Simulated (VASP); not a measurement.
# HfO2 (Fm-3m) in VASP: notebook

Runs on HfO2. Level: r2SCAN. Tasks: relaxation of the atoms.

Everything below comes from runs of VASP 6.6.1. Logs are shortened: lines on timing, memory, paths and dates and some standing lists are left out, and cuts for length are marked.

## (1) The cell of the first run

It takes space group Fm-3m (No. 225, cubic). The conventional cell has a = 4.956 Å, b = 4.956 Å, c = 4.956 Å, α = 90.00°, β = 90.00°, γ = 90.00°. Within 2.8 Å of Hf (site symmetry m-3m) lie 8 O at 2.15 Å. O (site symmetry -43m) has 4 Hf at 2.15 Å and 6 O at 2.48 Å within 2.8 Å.

## (2) Relaxation of the atoms, r2SCAN

Contents of POSCAR:

```
HfO2
1.0
    0.0000000000      2.4777593800      2.4777593800
    2.4777593800      0.0000000000      2.4777593800
    2.4777593800      2.4777593800      0.0000000000
Hf O
1 2
Direct
    0.0000000000      0.0000000000      0.0000000000
    0.2500000000      0.2500000000      0.2500000000
    0.7500000000      0.7500000000      0.7500000000
```

Contents of INCAR.step1:

```
SYSTEM = HfO2
  PREC = Accurate
  ENCUT = 520
  ISMEAR = -1
  SIGMA = 0.02
  LREAL = .False.
  LASPH = .True.
  NELM = 100
  GGA = PE
  ALGO = Normal
  EDIFF = 1E-4
  LWAVE = .True.
  LCHARG = .False.
```

Contents of INCAR.step2:

```
SYSTEM = HfO2
  PREC = Accurate
  ENCUT = 520
  EDIFF = 1E-6
  ISMEAR = -1
  SIGMA = 0.02
  LREAL = .False.
  LASPH = .True.
  NELM = 100
  ALGO = Normal
  ISIF = 2
  LWAVE = .False.
  LCHARG = .False.
  METAGGA = R2SCAN
  LMIXTAU = .True.
  IBRION = 2
  NSW = 50
  EDIFFG = -0.01
  ISTART = 1
```

Contents of KPOINTS:

```
regular mesh
0
Gamma
  10 10 10
  0 0 0
```

Potentials or basis: VASP PAW PBE potentials, release 64 (Hf_pv, O).

On the command line:

```console
cat potpaw_PBE.64/Hf_pv/POTCAR potpaw_PBE.64/O/POTCAR > POTCAR
cp INCAR.step1 INCAR
mpirun -np 1 vasp_std > vasp.out
cp INCAR.step2 INCAR
mpirun -np 1 vasp_std > vasp.out
```

OUTCAR:

```text
SYSTEM = HfO2
   PREC = Accurate
   ENCUT = 520
   EDIFF = 1E-6
   ISMEAR = -1
   LREAL = .False.
   LASPH = .True.
   NELM = 100
   ISIF = 2
   METAGGA = R2SCAN
   IBRION = 2
   NSW = 50
   EDIFFG = -0.01
   ISTART = 1

 ion  position               nearest neighbor table
   1  0.000  0.000  0.000-   3 2.15   3 2.15   3 2.15   2 2.15   3 2.15   2 2.15   2 2.15   2 2.15

   2  0.250  0.250  0.250-   1 2.15   1 2.15   1 2.15   1 2.15
   3  0.750  0.750  0.750-   1 2.15   1 2.15   1 2.15   1 2.15

  LATTYP: Found a face centered cubic cell.
 ALAT       =     4.9555187600

  Lattice vectors:

 A1 = (   0.0000000000,   2.4777593800,   2.4777593800)
 A2 = (   2.4777593800,   0.0000000000,   2.4777593800)
 A3 = (   2.4777593800,   2.4777593800,   0.0000000000)

Analysis of symmetry for initial positions (statically):
=====================================================================
 Subroutine PRICEL returns:
 Original cell was already a primitive cell.

 Routine SETGRP: Setting up the symmetry group for a
 face centered cubic supercell.

 Subroutine GETGRP returns: Found 48 space group operations
 (whereof 48 operations were pure point group operations)
 out of a pool of 48 trial point group operations.

The static configuration has the point symmetry O_h .

Analysis of symmetry for dynamics (positions and initial velocities):
=====================================================================
 Subroutine PRICEL returns:
 Original cell was already a primitive cell.

 Routine SETGRP: Setting up the symmetry group for a
 face centered cubic supercell.

 Subroutine GETGRP returns: Found 48 space group operations
 (whereof 48 operations were pure point group operations)
 out of a pool of 48 trial point group operations.

The dynamic configuration has the point symmetry O_h .

 Subroutine INISYM returns: Found 48 space group operations
 (whereof 48 operations are pure point group operations),
 and found     1 'primitive' translations

----------------------------------------------------------------------------------------

                                     Primitive cell

  volume of cell :      30.4234

  direct lattice vectors                    reciprocal lattice vectors
     0.000000000  2.477759380  2.477759380    -0.201795220  0.201795220  0.201795220
     2.477759380  0.000000000  2.477759380     0.201795220 -0.201795220  0.201795220
     2.477759380  2.477759380  0.000000000     0.201795220  0.201795220 -0.201795220

  length of vectors
     3.504080919  3.504080919  3.504080919     0.349519574  0.349519574  0.349519574

  position of ions in fractional coordinates (direct lattice)
     0.000000000  0.000000000  0.000000000
     0.250000000  0.250000000  0.250000000
     0.750000000  0.750000000  0.750000000

  ion indices of the primitive-cell ions
   primitive index   ion index
                 1           1
                 2           2
                 3           3

----------------------------------------------------------------------------------------

 KPOINTS: regular mesh

Automatic generation of k-mesh.
 Grid dimensions read from file:
 generate k-points for:   10   10   10

 Generating k-lattice:

  Cartesian coordinates                     Fractional coordinates (reciprocal lattice)
    -0.020179522  0.020179522  0.020179522     0.100000000  0.000000000  0.000000000
     0.020179522 -0.020179522  0.020179522     0.000000000  0.100000000  0.000000000
     0.020179522  0.020179522 -0.020179522     0.000000000  0.000000000  0.100000000

  Length of vectors
     0.034951957  0.034951957  0.034951957

  Shift w.r.t. Gamma in fractional coordinates (k-lattice)
     0.000000000  0.000000000  0.000000000

 Subroutine IBZKPT returns following result:
 ===========================================

 Found     47 irreducible k-points:

 Following reciprocal coordinates:
            Coordinates               Weight
  0.000000  0.000000  0.000000      1.000000
  0.100000  0.000000  0.000000      8.000000
  0.200000  0.000000  0.000000      8.000000
  0.300000  0.000000  0.000000      8.000000
  0.400000  0.000000  0.000000      8.000000
  0.500000  0.000000  0.000000      4.000000
[... 16 lines left out ...]
  0.300000  0.300000  0.000000      6.000000
  0.400000  0.300000  0.000000     24.000000
 [... further k-points ...]
   k-points           NKPTS =     47   k-points in BZ     NKDIM =     47   number of bands    NBANDS=     15
   number of dos      NEDOS =    301   number of ions     NIONS =      3
   total plane-waves  NPLWV =  21952
   dimension x,y,z NGX =    28 NGY =   28 NGZ =   28
   dimension x,y,z NGXF=    56 NGYF=   56 NGZF=   56
   ions per type =               1   2
   NGX,Y,Z   is equivalent  to a cutoff of  13.28, 13.28, 13.28 a.u.
   NGXF,Y,Z  is equivalent  to a cutoff of  26.57, 26.57, 26.57 a.u.
 SYSTEM =  HfO2
   PREC   = accura    normal or accurate (medium, high low for compatibility)
   ISTART =      1    job   : 0-new  1-cont  2-samecut
   ICHARG =      0    charge: 1-file 2-atom 10-const
   ISPIN  =      1    spin polarized calculation?
   LNONCOLLINEAR =      F non collinear calculations
   LSORBIT =      F    spin-orbit coupling
   LASPH  =      T    aspherical Exc in radial PAW
   ENCUT  =  520.0 eV  38.22 Ry    6.18 a.u.   6.52  6.52  6.52*2*pi/ulx,y,z
   NELM   =    100;   NELMIN=  2; NELMDL=  0     # of ELM steps
   EDIFF  = 0.1E-05   stopping-criterion for ELM
   LREAL  =      F    real-space projection
   EDIFFG = -.1E-01   stopping-criterion for IOM
   NSW    =     50    number of steps for IOM
   IBRION =      2    ionic relax: 0-MD 1-quasi-New 2-CG
   NFREE  =      1    steps in history (QN), initial steepest desc. (CG)
   ISIF   =      2    stress and relaxation
   ISYM   =      2    0-nonsym 1-usesym 2-fastsym
   POTIM  = 0.5000    time-step for ionic-motion
   TEBEG  =    0.0;   TEEND  =   0.0 temperature during run
   PSTRESS=    0.0 pullay stress
   NELECT =      22.0000    total number of electrons
   NUPDOWN=      -1.0000    fix difference up-down
   EMIN   =  10.00;   EMAX   =-10.00  energy-range for DOS
   EFERMI =   0.00;   METHOD = LEGACY
   ISMEAR =    -1;   SIGMA  =   0.02  broadening in eV -4-tet -1-fermi 0-gaus
   EFERMI_NEDOS =   21; number of points for ismear=-14 and -15
   IALGO  =     38    algorithm
   IMIX   =      4    mixing-type and parameters
     AMIX     =   0.40;   BMIX     =  1.00
     AMIX_MAG =   1.60;   BMIX_MAG =  1.00
  volume/ion in A,a.u.               =      10.14        68.44
  Fermi-wavevector in a.u.,A,eV,Ry     =   1.469422  2.776805 29.377721  2.159202
  Thomas-Fermi vector in A             =   2.584801
   LORBIT       =      0    0 simple, 1 ext, 2 COOP (PROOUT), +10 PAW based schemes
   METAGGA = R2SCAN    functional components
   LHFCALC =     F    Hartree Fock is set to
   AEXX    =    0.0000 exact exchange contribution
   IVDW    =     0    specifies the selected vdW correction
   LEPSILON=     F    determine dielectric tensor
   LRPA    =     F    only Hartree local field effects (RPA)
 conjugate gradient relaxation of ions
 non-spin polarized calculation
  energy-cutoff  :      520.00
  volume of cell :       30.42
 maximum number of plane-waves:       869
 NGX is ok and might be reduce to    28
   NGX = 13   NGY = 13   NGZ = 13

 number of electron      22.0000008 magnetization

 Free energy of the ion-electron system (eV)
  ---------------------------------------------------
  ext. energy  EPLUGINS =         0.00000000
  ---------------------------------------------------
  free energy    TOTEN  =       -68.48669359 eV

  energy without entropy =      -68.48669359  energy(sigma->0) =      -68.48669359

 E-fermi :   4.8961     XC(G=0): -12.9825

 val. band max:        4.5084812035   @ k =   0.5000   0.5000   0.0000
 cond. band min:       9.0055852196   @ k =   0.5000   0.5000   0.0000
 fundamental gap:      4.4971040161
 Fermi energy:         4.8960993341

 k-point     1 :       0.0000    0.0000    0.0000
  band No.  band energies     occupation
      1     -25.8175      2.00000
      2     -25.8175      2.00000
      3     -25.8175      2.00000
      4     -15.6619      2.00000
      5     -12.3100      2.00000
      6      -1.3785      2.00000
      7      -1.3785      2.00000
      8      -1.3785      2.00000
      9       3.8377      2.00000
     10       3.8377      2.00000
     11       3.8377      2.00000
     12       9.0911      0.00000
     13       9.0911      0.00000
     14      11.5423      0.00000
     15      16.4252      0.00000

 k-point     2 :       0.1000    0.0000    0.0000
  band No.  band energies     occupation
      1     -25.8816      2.00000
      2     -25.8240      2.00000
      3     -25.8240      2.00000
      4     -15.4987      2.00000
      5     -12.4405      2.00000
      6      -1.2700      2.00000
      7      -1.2700      2.00000
      8      -1.0677      2.00000
      9       3.5351      2.00000
     10       3.6354      2.00000
     11       3.6354      2.00000
     12       9.3077      0.00000
     13       9.3077      0.00000
     14      11.9455      0.00000
     15      15.8482      0.00000

 k-point     3 :       0.2000    0.0000    0.0000
  band No.  band energies     occupation
      1     -26.0428      2.00000
      2     -25.8407      2.00000
      3     -25.8407      2.00000
      4     -15.0837      2.00000
      5     -12.7366      2.00000
      6      -0.9806      2.00000
      7      -0.9806      2.00000
      8      -0.2794      2.00000
      9       2.8428      2.00000
     10       3.1988      2.00000
     11       3.1988      2.00000
     12       9.7282      0.00000
     13       9.7282      0.00000
     14      12.5668      0.00000
     15      15.0905      0.00000
[... 343 lines left out ...]
 k-point    23 :       0.3000    0.3000    0.0000
  band No.  band energies     occupation
      1     -26.2644      2.00000
      2     -25.9256      2.00000
      3     -25.9256      2.00000
      4     -14.0776      2.00000
      5     -13.3510      2.00000
      6      -0.7168      2.00000
      7      -0.3021      2.00000
      8      -0.3021      2.00000
      9       2.0528      2.00000
     10       3.6401      2.00000
     11       3.6401      2.00000
     12       9.6623      0.00000
     13      10.1787      0.00000
     14      14.1946      0.00000
     15      14.1946      0.00000

 k-point    24 :       0.4000    0.3000    0.0000
  band No.  band energies     occupation
      1     -26.3435      2.00000
      2     -25.9689      2.00000
      3     -25.9445      2.00000
      4     -13.7159      2.00000
      5     -13.5061      2.00000
      6      -1.3571      2.00000
      7       0.0516      2.00000
      8       0.0520      2.00000
      9       2.9443      2.00000
     10       3.3080      2.00000
     11       3.3314      2.00000
     12       9.5453      0.00000
     13      10.4260      0.00000
     14      13.4317      0.00000
     15      13.8478      0.00000

 [... further k-points ...]
[... 5 lines left out ...]
  --------------------------------------------------------------------------------------
  -------------------------------------------------------------------------------------
  Total        2.7356195      2.7356195      2.7356195      0.0000000      0.0000000     -0.0000000
  in kB      144.0651345    144.0651345    144.0651345      0.0000000      0.0000000     -0.0000000
  external PRESSURE =     144.0651345 kB  Pullay stress =       0.0000000 kB

 VOLUME and BASIS-vectors are now :
 -----------------------------------------------------------------------------
  energy-cutoff  :      520.00
  volume of cell :       30.42
      direct lattice vectors                 reciprocal lattice vectors
     0.000000000  2.477759380  2.477759380    -0.201795220  0.201795220  0.201795220
     2.477759380  0.000000000  2.477759380     0.201795220 -0.201795220  0.201795220
     2.477759380  2.477759380  0.000000000     0.201795220  0.201795220 -0.201795220

 POSITION                                       TOTAL-FORCE (eV/Angst)
 -----------------------------------------------------------------------------------
      0.00000      0.00000      0.00000         0.000000     -0.000000      0.000000
      1.23888      1.23888      1.23888        -0.000000     -0.000000      0.000000
      3.71664      3.71664      3.71664         0.000000      0.000000     -0.000000
 -----------------------------------------------------------------------------------
    total drift:                                0.000000      0.000000      0.000000

  FREE ENERGIE OF THE ION-ELECTRON SYSTEM (eV)
  ---------------------------------------------------
  free  energy   TOTEN  =       -68.4866935882 eV

  energy  without entropy=      -68.4866935882  energy(sigma->0) =      -68.48669359

 reached required accuracy - stopping structural energy minimisation
```

Run time: 56 s. Hardware: 1 thread of Intel Xeon Platinum 8488C (Sapphire Rapids), shared host; peak memory 0.18 GiB.

What came out:

- Free energy: -68.4867 eV
- Pressure after relaxing: 14.4 GPa
- Band gap on the k mesh: 4.50 eV

Final structure:
```yaml
crystal:
  lattice:
    - [0.00000, 2.47776, 2.47776]
    - [2.47776, 0.00000, 2.47776]
    - [2.47776, 2.47776, 0.00000]
  atoms:
    - { symbol: Hf, position: [0.00000, 0.00000, 0.00000] }
    - { symbol: O, position: [0.25000, 0.25000, 0.25000] }
    - { symbol: O, position: [0.75000, 0.75000, 0.75000] }
```

Caveat: the relaxation stopped at its first step, so nothing moved; the PAW data sets were made with another functional, which shifts forces and pressure a little; spin-orbit coupling is left out, which moves the levels of the heavy elements. r2SCAN opens gaps a little over a GGA but as a rule still falls short of measured ones.

## (3) Relaxation of the atoms, r2SCAN

This run uses another cell than the first one, of 10.36 Å³/atom.

Contents of POSCAR:

```
HfO2
1.0
    0.0000000000      2.4952089700      2.4952089700
    2.4952089700      0.0000000000      2.4952089700
    2.4952089700      2.4952089700      0.0000000000
Hf O
1 2
Direct
    0.0000000000      0.0000000000      0.0000000000
    0.2500000000      0.2500000000      0.2500000000
    0.7500000000      0.7500000000      0.7500000000
```

Contents of INCAR.step1:

```
ALGO     = Normal         # electronic algorithm
EDIFF    = 1E-4           # SCF threshold, eV
ENCUT    = 520            # plane-wave cutoff, eV
GGA      = PE             # functional
ISMEAR   = -1             # smearing method
LASPH    = True           # aspherical terms in the spheres
LCHARG   = False          # write CHGCAR
LREAL    = False          # projectors in reciprocal space
LWAVE    = True           # write WAVECAR
NELM     = 100            # most SCF steps
PREC     = Accurate       # precision mode
SIGMA    = 0.02           # smearing width, eV
```

Contents of INCAR.step2:

```
ALGO     = Normal         # electronic algorithm
EDIFF    = 1E-6           # SCF threshold, eV
EDIFFG   = -0.01          # ionic threshold
ENCUT    = 520            # plane-wave cutoff, eV
IBRION   = 2              # ionic algorithm
ISIF     = 2              # what is computed and relaxed
ISMEAR   = -1             # smearing method
ISTART   = 1            
LASPH    = True           # aspherical terms in the spheres
LCHARG   = False          # write CHGCAR
LMIXTAU  = True         
LREAL    = False          # projectors in reciprocal space
LWAVE    = False          # write WAVECAR
METAGGA  = R2SCAN         # meta-GGA
NELM     = 100            # most SCF steps
NSW      = 50             # ionic steps
PREC     = Accurate       # precision mode
SIGMA    = 0.02           # smearing width, eV
```

Contents of KPOINTS:

```
k-points
0
Gamma
  10 10 10
```

Potentials or basis: VASP PAW PBE potentials, release 64 (Hf_pv, O).

On the command line:

```console
cat potpaw_PBE.64/Hf_pv/POTCAR potpaw_PBE.64/O/POTCAR > POTCAR
cp INCAR.step1 INCAR
mpirun -np 1 vasp_std > vasp.out
cp INCAR.step2 INCAR
mpirun -np 1 vasp_std > vasp.out
```

Run time: 56 s. Hardware: 1 thread of Intel Xeon Platinum 8488C (Sapphire Rapids), shared host; peak memory 0.18 GiB.

It converged, with:

```yaml
Free_energy: -68.5321 eV
Pressure_after_relaxing: 7.6 GPa
Band_gap_on_the_k_mesh: 4.44 eV
```

Final structure:
```
CELL_PARAMETERS angstrom
0.00000 2.49521 2.49521
2.49521 0.00000 2.49521
2.49521 2.49521 0.00000
ATOMIC_POSITIONS crystal
Hf 0.00000 0.00000 0.00000
O 0.25000 0.25000 0.25000
O 0.75000 0.75000 0.75000
```

Levels at points of the mesh, in eV from the valence-band top:
```
           k point  band 7  band 8  band 9  band 10  band 11  band 12  band 13  band 14  band 15
(0.00, 0.00, 0.00)   -5.75   -5.75   -0.66    -0.66    -0.66     4.53     4.53     6.86    11.63
(0.50, 0.00, 0.00)   -4.62   -3.14   -2.92    -1.95    -1.95     5.29     5.29     7.96     9.79
(0.50, 0.50, 0.00)   -3.69   -3.69   -1.64    -1.64     0.00     4.44     6.28     7.63     9.11
```

Caveat: the relaxation stopped at its first step, so nothing moved; the PAW data sets were made with another functional, which shifts forces and pressure a little; spin-orbit coupling is left out, which moves the levels of the heavy elements.
